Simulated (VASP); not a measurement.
# SnSe2 in VASP: single point with PBE+D3(BJ)

Aim: the single point of SnSe2 with PBE+D3(BJ).

Program: VASP 6.6.1. These are calculated values, not measurements. Logs are shortened: lines on timing, memory, paths and dates and some standing lists are left out, and cuts for length are marked.

## (1) The cell of the first run

The cell holds a slab with vacuum, 3 atoms: a = 3.765 Å, b = 3.765 Å, c = 24.000 Å, α = 90.00°, β = 90.00°, γ = 120.00°.

## (2) Single point, PBE+D3(BJ)

File INCAR:

```
  PREC = Accurate
  ENCUT = 400
  EDIFF = 1E-6
  ISMEAR = 0
  SIGMA = 0.04
  LREAL = False
  LASPH = True
  NELM = 120
  ALGO = Normal
  ISIF = 2
  LWAVE = False
  LCHARG = False
  LDIPOL = True
  IDIPOL = 3
  DIPOL = 0.5 0.5 0.387
  GGA = PE
  IVDW = 12
  NBANDS = 20
  GGA_COMPAT = False
  NELMDL = -8
```

File KPOINTS:

```
regular mesh
0
Gamma
  12 12 1
```

File POSCAR:

```
SnSe2
1.0
    3.7653865349      0.0000000000      0.0000000000
   -1.8826932675      3.2609203943      0.0000000000
    0.0000000000      0.0000000000     24.0000000000
Se Sn
2 1
Direct
    0.3333333333      0.6666666667      0.3199809030
    0.6666666667      0.3333333333      0.4551763781
    0.0000000000      0.0000000000      0.3873182713
```

Potentials or basis: VASP PAW PBE potentials, release 64 (Se, Sn_d).

Launch:

```bash
> cat potpaw_PBE.64/Se/POTCAR potpaw_PBE.64/Sn_d/POTCAR > POTCAR
> mpirun -np 1 vasp_std > vasp.out
```

OUTCAR:

```text
PREC = Accurate
   ENCUT = 400
   EDIFF = 1E-6
   ISMEAR = 0
   LREAL = False
   LASPH = True
   NELM = 120
   ISIF = 2
   GGA = PE
   IVDW = 12
   NELMDL = -8
 IVDW          = 12

 ion  position               nearest neighbor table
   1  0.333  0.667  0.320-   3 2.71   3 2.71   3 2.71
   2  0.667  0.333  0.455-   3 2.72   3 2.72   3 2.72
   3  0.000  0.000  0.387-   1 2.71   1 2.71   1 2.71   2 2.72   2 2.72   2 2.72

  LATTYP: Found a hexagonal cell.
 ALAT       =     3.7653865349
 C/A-ratio  =     6.3738476190

  Lattice vectors:

 A1 = (   3.7653865349,   0.0000000000,   0.0000000000)
 A2 = (  -1.8826932675,   3.2609203943,   0.0000000000)
 A3 = (   0.0000000000,   0.0000000000,  24.0000000000)

Analysis of symmetry for initial positions (statically):
=====================================================================
 Subroutine PRICEL returns:
 Original cell was already a primitive cell.

 Routine SETGRP: Setting up the symmetry group for a
 hexagonal supercell.

 Subroutine GETGRP returns: Found  6 space group operations
 (whereof  6 operations were pure point group operations)
 out of a pool of 24 trial point group operations.

The static configuration has the point symmetry C_3v.

Analysis of symmetry for dynamics (positions and initial velocities):
=====================================================================
 Subroutine PRICEL returns:
 Original cell was already a primitive cell.

 Routine SETGRP: Setting up the symmetry group for a
 hexagonal supercell.

 Subroutine GETGRP returns: Found  6 space group operations
 (whereof  6 operations were pure point group operations)
 out of a pool of 24 trial point group operations.

The dynamic configuration has the point symmetry C_3v.

 Subroutine INISYM returns: Found  6 space group operations
 (whereof  6 operations are pure point group operations),
 and found     1 'primitive' translations

----------------------------------------------------------------------------------------

                                     Primitive cell

  volume of cell :     294.6870

  direct lattice vectors                    reciprocal lattice vectors
     3.765386535  0.000000000  0.000000000     0.265576984  0.153330943  0.000000000
    -1.882693268  3.260920394  0.000000000     0.000000000  0.306661887  0.000000000
     0.000000000  0.000000000 24.000000000     0.000000000  0.000000000  0.041666667

  length of vectors
     3.765386535  3.765386535 24.000000000     0.306661887  0.306661887  0.041666667

  position of ions in fractional coordinates (direct lattice)
     0.333333333  0.666666667  0.319980903
     0.666666667  0.333333333  0.455176378
     0.000000000  0.000000000  0.387318271

  ion indices of the primitive-cell ions
   primitive index   ion index
                 1           1
                 2           2
                 3           3

----------------------------------------------------------------------------------------

 KPOINTS: regular mesh

Automatic generation of k-mesh.
 Grid dimensions read from file:
 generate k-points for:   12   12    1

 Generating k-lattice:

  Cartesian coordinates                     Fractional coordinates (reciprocal lattice)
     0.022131415  0.012777579  0.000000000     0.083333333 -0.000000000  0.000000000
     0.000000000  0.025555157  0.000000000     0.000000000  0.083333333  0.000000000
     0.000000000  0.000000000  0.041666667     0.000000000  0.000000000  1.000000000

  Length of vectors
     0.025555157  0.025555157  0.041666667

  Shift w.r.t. Gamma in fractional coordinates (k-lattice)
     0.000000000  0.000000000  0.000000000

 Subroutine IBZKPT returns following result:
 ===========================================

 Found     19 irreducible k-points:

 Following reciprocal coordinates:
            Coordinates               Weight
  0.000000  0.000000  0.000000      1.000000
  0.083333  0.000000  0.000000      6.000000
  0.166667  0.000000  0.000000      6.000000
  0.250000  0.000000  0.000000      6.000000
  0.333333  0.000000  0.000000      6.000000
  0.416667 -0.000000  0.000000      6.000000
[... 11 lines left out ...]
  0.333333  0.250000  0.000000     12.000000
  0.333333  0.333333  0.000000      2.000000
   k-points           NKPTS =     19   k-points in BZ     NKDIM =     19   number of bands    NBANDS=     20
   number of dos      NEDOS =    301   number of ions     NIONS =      3
   total plane-waves  NPLWV = 125440
   dimension x,y,z NGX =    28 NGY =   28 NGZ =  160
   dimension x,y,z NGXF=    56 NGYF=   56 NGZF=  320
   ions per type =               2   1
   NGX,Y,Z   is equivalent  to a cutoff of  12.36, 12.36, 11.08 a.u.
   NGXF,Y,Z  is equivalent  to a cutoff of  24.72, 24.72, 22.17 a.u.
 SYSTEM =  unknown system
   PREC   = accura    normal or accurate (medium, high low for compatibility)
   ISTART =      0    job   : 0-new  1-cont  2-samecut
   ICHARG =      2    charge: 1-file 2-atom 10-const
   ISPIN  =      1    spin polarized calculation?
   LNONCOLLINEAR =      F non collinear calculations
   LSORBIT =      F    spin-orbit coupling
   LASPH  =      T    aspherical Exc in radial PAW
   ENCUT  =  400.0 eV  29.40 Ry    5.42 a.u.   6.14  6.14 39.14*2*pi/ulx,y,z
   NELM   =    120;   NELMIN=  2; NELMDL= -8     # of ELM steps
   EDIFF  = 0.1E-05   stopping-criterion for ELM
   LREAL  =      F    real-space projection
   EDIFFG = 0.1E-04   stopping-criterion for IOM
   NSW    =      0    number of steps for IOM
   IBRION =     -1    ionic relax: 0-MD 1-quasi-New 2-CG
   NFREE  =      0    steps in history (QN), initial steepest desc. (CG)
   ISIF   =      2    stress and relaxation
   ISYM   =      2    0-nonsym 1-usesym 2-fastsym
   POTIM  = 0.5000    time-step for ionic-motion
   TEBEG  =    0.0;   TEEND  =   0.0 temperature during run
   PSTRESS=    0.0 pullay stress
   NELECT =      26.0000    total number of electrons
   NUPDOWN=      -1.0000    fix difference up-down
   EMIN   =  10.00;   EMAX   =-10.00  energy-range for DOS
   EFERMI =   0.00;   METHOD = LEGACY
   ISMEAR =     0;   SIGMA  =   0.04  broadening in eV -4-tet -1-fermi 0-gaus
   EFERMI_NEDOS =   21; number of points for ismear=-14 and -15
   IALGO  =     38    algorithm
   IMIX   =      4    mixing-type and parameters
     AMIX     =   0.40;   BMIX     =  1.00
     AMIX_MAG =   1.60;   BMIX_MAG =  1.00
  volume/ion in A,a.u.               =      98.23       662.88
  Fermi-wavevector in a.u.,A,eV,Ry     =   0.728807  1.377245  7.226857  0.531159
  Thomas-Fermi vector in A             =   1.820372
   LORBIT       =      0    0 simple, 1 ext, 2 COOP (PROOUT), +10 PAW based schemes
   GGA     = PE    functional components
   LHFCALC =     F    Hartree Fock is set to
   AEXX    =    0.0000 exact exchange contribution
   IVDW    =    12    specifies the selected vdW correction
   LEPSILON=     F    determine dielectric tensor
   LRPA    =     F    only Hartree local field effects (RPA)
 non-spin polarized calculation
 Gauss-broadening in eV      SIGMA  =   0.04
  energy-cutoff  :      400.00
  volume of cell :      294.69
 maximum number of plane-waves:      5400
 NGX is ok and might be reduce to    28
   NGX = 13   NGY = 13   NGZ = 79

 dipolmoment           0.000000      0.000000     -0.000001 electrons x Angstroem

 number of electron      25.9999988 magnetization

 dipolmoment           0.000000      0.000000      0.001818 electrons x Angstroem

 Free energy of the ion-electron system (eV)
  ---------------------------------------------------
  ext. energy  EPLUGINS =         0.00000000
  ---------------------------------------------------
  free energy    TOTEN  =       -11.81661668 eV

  energy without entropy =      -11.81661668  energy(sigma->0) =      -11.81661668

 E-fermi :  -2.9181     XC(G=0):  -2.9252

 val. band max:       -3.1814391495   @ k =   0.0833   0.0000   0.0000
 cond. band min:      -2.4957693321   @ k =   0.5000   0.0000   0.0000
 fundamental gap:      0.6856698174
 Fermi energy:        -2.9181231108

 k-point     1 :       0.0000    0.0000    0.0000
  band No.  band energies     occupation
      1     -24.4529      2.00000
      2     -24.4529      2.00000
      3     -24.4045      2.00000
      4     -24.3943      2.00000
      5     -24.3943      2.00000
      6     -16.9290      2.00000
[... 12 lines left out ...]
     19       2.2694      0.00000
     20       2.8384      0.00000

 k-point     2 :       0.0833    0.0000    0.0000
  band No.  band energies     occupation
      1     -24.4554      2.00000
      2     -24.4496      2.00000
      3     -24.4024      2.00000
      4     -24.3968      2.00000
      5     -24.3945      2.00000
      6     -16.8589      2.00000
[... 12 lines left out ...]
     19       2.4356      0.00000
     20       2.9700      0.00000

 k-point     3 :       0.1667    0.0000    0.0000
  band No.  band energies     occupation
      1     -24.4633      2.00000
      2     -24.4410      2.00000
      3     -24.4037      2.00000
      4     -24.3955      2.00000
      5     -24.3944      2.00000
      6     -16.6537      2.00000
[... 12 lines left out ...]
     19       2.8363      0.00000
     20       3.3086      0.00000

 k-point     4 :       0.2500    0.0000    0.0000
  band No.  band energies     occupation
      1     -24.4757      2.00000
      2     -24.4310      2.00000
      3     -24.4114      2.00000
      4     -24.3925      2.00000
      5     -24.3863      2.00000
      6     -16.3308      2.00000
[... 314 lines left out ...]
 k-point    18 :       0.3333    0.2500    0.0000
  band No.  band energies     occupation
      1     -24.4770      2.00000
      2     -24.4471      2.00000
      3     -24.4088      2.00000
      4     -24.3929      2.00000
      5     -24.3690      2.00000
      6     -15.1275      2.00000
[... 12 lines left out ...]
     19       5.2571      0.00000
     20       5.3764      0.00000

 k-point    19 :       0.3333    0.3333    0.0000
  band No.  band energies     occupation
      1     -24.4630      2.00000
      2     -24.4618      2.00000
      3     -24.4002      2.00000
      4     -24.4001      2.00000
      5     -24.3697      2.00000
      6     -14.9610      2.00000
[... 12 lines left out ...]
     19       5.5774      0.00000
     20       5.6104      0.00000

------------------------ aborting loop because EDIFF is reached ----------------------------------------

 vacuum level on the upper side and lower side of the slab       (xc-potential included)         0.008        -0.018

 Edisp (eV)   -0.77929

 E8    (eV) :    -0.3635

  FORCE on cell =-STRESS in cart. coord.  units (eV):
  Direction    XX          YY          ZZ          XY          YZ          ZX
  --------------------------------------------------------------------------------------
  -------------------------------------------------------------------------------------
  Total       0.97485     0.97485    -0.07780    -0.00000     0.00000    -0.00000
  in kB       5.30014     5.30014    -0.42298    -0.00000     0.00000    -0.00000
  external pressure =        3.39 kB  Pullay stress =        0.00 kB

 VOLUME and BASIS-vectors are now :
 -----------------------------------------------------------------------------
  energy-cutoff  :      400.00
  volume of cell :      294.69
      direct lattice vectors                 reciprocal lattice vectors
     3.765386535  0.000000000  0.000000000     0.265576984  0.153330943  0.000000000
    -1.882693268  3.260920394  0.000000000     0.000000000  0.306661887  0.000000000
     0.000000000  0.000000000 24.000000000     0.000000000  0.000000000  0.041666667

 POSITION                                       TOTAL-FORCE (eV/Angst)
 -----------------------------------------------------------------------------------
     -0.00000      2.17395      7.67954         0.000000     -0.000000     -0.038822
      1.88269      1.08697     10.92423        -0.000000      0.000000     -0.068649
      0.00000      0.00000      9.29564         0.000000      0.000000      0.107470
 -----------------------------------------------------------------------------------
    total drift:                               -0.000000     -0.000000     -0.000118

  FREE ENERGIE OF THE ION-ELECTRON SYSTEM (eV)
  ---------------------------------------------------
  free  energy   TOTEN  =       -12.5959070686 eV

  energy  without entropy=      -12.5959070686  energy(sigma->0) =      -12.59590707

 vacuum level on the upper side and lower side of the slab         2.572         2.556
```

Wall time 2.1 min (1 thread of Intel Xeon (Emerald Rapids), shared host); peak memory 0.35 GiB.

Results:

```yaml
Free_energy: -12.5959 eV
Largest_force: 0.107 eV/Å
Band_gap_on_the_k_mesh: 0.69 eV (least direct gap 1.10 eV)
Dispersion_energy_per_atom: -0.260 eV
```

Forces on the atoms (eV/Å):
```
Se   0.000  0.000 -0.039
Se   0.000  0.000 -0.069
Sn   0.000  0.000  0.107
```

Caveat: semilocal functionals underestimate gaps, and a narrow one can read as zero; spin-orbit coupling is left out, which moves the levels of the heavy elements.
